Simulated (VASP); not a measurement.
A run of VASP 6.6.1 is set up as follows.

File INCAR:

```
SYSTEM = La2Hf2O
PREC = Accurate ; ENCUT = 520
EDIFF = 1E-6 ; ISMEAR = 0
SIGMA = 0.1 ; LREAL = .FALSE.
LASPH = .TRUE. ; NELM = 80
ALGO = Normal ; ISIF = 2
LWAVE = .FALSE. ; LCHARG = .TRUE.
GGA = PE ; LELF = .TRUE.
LVHAR = .TRUE. ; NBANDS = 32
```

KPOINTS

```
Automatic mesh
0
G
  4 4 4
  0 0 0
```

The input POSCAR:

```
La2Hf2O
1.0
    4.5482903999      0.0000000000      0.0000000000
    0.0000000000      4.5482903999      0.0000000000
    0.0000000000      0.0000000000      5.4213797943
La Hf O
2 2 1
Direct
    0.0000000000      0.0000000000      0.0000000000
    0.5000000000      0.5000000000      0.0000000000
    0.0000000000      0.5000000000      0.5000000000
    0.5000000000      0.0000000000      0.5000000000
    0.5000000000      0.5000000000      0.5000000000
```

Potentials or basis: VASP PAW PBE potentials, release 64 (La, Hf_pv, O).

Command:

```console
$ cat potpaw_PBE.64/La/POTCAR potpaw_PBE.64/Hf_pv/POTCAR potpaw_PBE.64/O/POTCAR > POTCAR
$ mpirun -np 1 vasp_std > vasp.out
```

Estimate the pressure.

-0.7 GPa.

Predict the band gap on the k mesh.

zero (bands 24 and 25 overlap by 0.80 eV).

Stress tensor (GPa, compression positive):
```
-0.79  0.00  0.00
 0.00 -0.79  0.00
 0.00  0.00 -0.53
```

Caveat: spin-orbit coupling is left out, which moves the levels of the heavy elements.

The PBE single point behind this (5 atoms in its input) took 51 s (wall time) on one MPI rank of Intel Xeon 6975P-C (Granite Rapids). The host was shared, so the time is rough.
